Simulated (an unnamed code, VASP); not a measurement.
# BeS in VASP and in the unnamed code

Contents of INCAR:

```
  ALGO = Normal
  EDIFF = 1E-7
  ENCUT = 520
  GGA = PE
  ISIF = 2
  ISMEAR = -1
  LASPH = T
  LCHARG = T
  LELF = T
  LREAL = F
  LVHAR = T
  LWAVE = F
  NBANDS = 11
  NELM = 100
  PREC = Accurate
  SIGMA = 0.02
```

KPOINTS

```
k-points
0
Gamma
  10 10 10
```

Contents of POSCAR:

```
BeS
1.0
   -0.0219892001      2.4366600925      2.4366600925
    2.4366600925     -0.0219892001      2.4366600925
    2.4366600925      2.4366600925     -0.0219892001
Be S
1 1
Direct
   -0.0004183683     -0.0004183683     -0.0004183683
    0.2504183683      0.2504183683      0.2504183683
```

Input for the unnamed code:

```yaml
crystal:
  lattice:
    - [-0.0219892001, 2.4366600925, 2.4366600925]
    - [2.4366600925, -0.0219892001, 2.4366600925]
    - [2.4366600925, 2.4366600925, -0.0219892001]
  atoms:
    - { symbol: Be, position: [-0.0004183683, -0.0004183683, -0.0004183683] }
    - { symbol: S, position: [0.2504183683, 0.2504183683, 0.2504183683] }
kpoints:
  mp_grid: { grid: [10, 10, 10] }
  band_path:
    path:
      - [0.0, 0.0, 0.0]
      - [-0.5, -0.5, 0.0]
      - [-0.375, -0.375, 0.25]
      - [-0.375, 0.0, 0.375]
      - [0.0, 0.0, 0.5]
      - [-0.5, -0.25, 0.25]
      - [-0.0375, 0.0, 0.0375]
      - [0.0, 0.5, 0.5]
    npoints: 1
hamiltonian:
  xc: pbe
scf:
  occupations: { method: fermi_dirac, width: 0.02 }
  n_extra_bands: 4
output:
  forces: true
  stress: true
  eigenvalues: true
```

Change from the starting cell: epitaxial_111 strain +1.0%.

Alike in both runs: task single point; functional PBE; k mesh 10 × 10 × 10; occupations fermi-dirac, width 0.02 eV; no spin polarisation.

|  | VASP | unnamed code |
| --- | --- | --- |
| version | VASP 6.6.1 | unnamed code |
| potentials or method | VASP PAW PBE potentials, release 64 (Be, S) | plane waves, PAW |
| plane-wave cutoff (eV) | 520 | 420 |
| valence electrons in the cell | 8 | 8 |

The unnamed code gave:

| Quantity | Value |
| --- | --- |
| gap on the k mesh at the Fermi level (eV) | 3.11 |
| pressure (GPa) | -1.1 |
| traceless stress, the component that is largest in VASP (GPa) | 0.73 |

Question: What did VASP give for the same quantities?

Answer: gap on the k mesh at the Fermi level (eV): 3.11; pressure (GPa): -1.0; traceless stress, the component that is largest in VASP (GPa): 0.73.

Time and hardware:

- unnamed code: 1.2 s of wall time on 2 threads of an AMD EPYC 7R13 (Zen 3), started by `dft run input.yaml --threads 2 --pin off --max-ram 29491MiB --backend cpu --events-out ev --progress --plain --runs-dir out`.

Each time is that of a single run on a host shared with other jobs, which can slow it. A time includes anything else that the run computed. The unnamed code was a development build.
